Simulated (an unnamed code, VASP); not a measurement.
## Ge in VASP and in the unnamed code

```xyz
2
Lattice="-2.7733 2.7733 1.2043 2.7733 -2.7733 1.2043 2.7733 2.7733 -1.2043" Properties=species:S:1:pos:R:3 pbc="T T T"
Ge    2.7733    0.0000    0.6021
Ge    0.0000    0.0000    1.2043
```

Alike in both runs: task single point; functional PBEsol; k mesh 22 × 22 × 22; occupations gaussian, width 0.15 eV; no spin polarisation.

|  | VASP | unnamed code |
| --- | --- | --- |
| version | VASP 6.6.1 | unnamed code |
| potentials or method | VASP PAW PBE potentials, release 64 (Ge_d) | scalar-relativistic, plane waves, PAW |
| plane-wave cutoff (eV) | 520 | 420 |
| valence electrons in the cell | 28 | 28 |

The unnamed code gave:

| Property | Result |
| --- | --- |
| gap on the k mesh at the Fermi level (eV) | none |
| pressure (GPa) | 5.8 |
| traceless stress, the component that is largest in VASP (GPa) | 20.06 |

**Question.** Which values does VASP return?

**Answer.** gap on the k mesh at the Fermi level (eV): none; pressure (GPa): 5.7; traceless stress, the component that is largest in VASP (GPa): 19.98.

VASP's potentials were made for PBE, not for PBEsol. A gap of «none» marks a metal or a gap that the smearing closes. With one functional, cell and mesh, what is left measures potentials, basis and numerics.

Run times:

- unnamed code: 22 s of wall time on 1 thread of an Intel Xeon Platinum 8488C (Sapphire Rapids), started by `dft run input.yaml --threads 1 --pin off --max-ram 2560MiB --backend cpu --events-out ev --progress --plain --runs-dir out`.

Each run was timed once on a shared host, so it is rough. A run may also have computed things that aren't shown. The unnamed code was a development build.
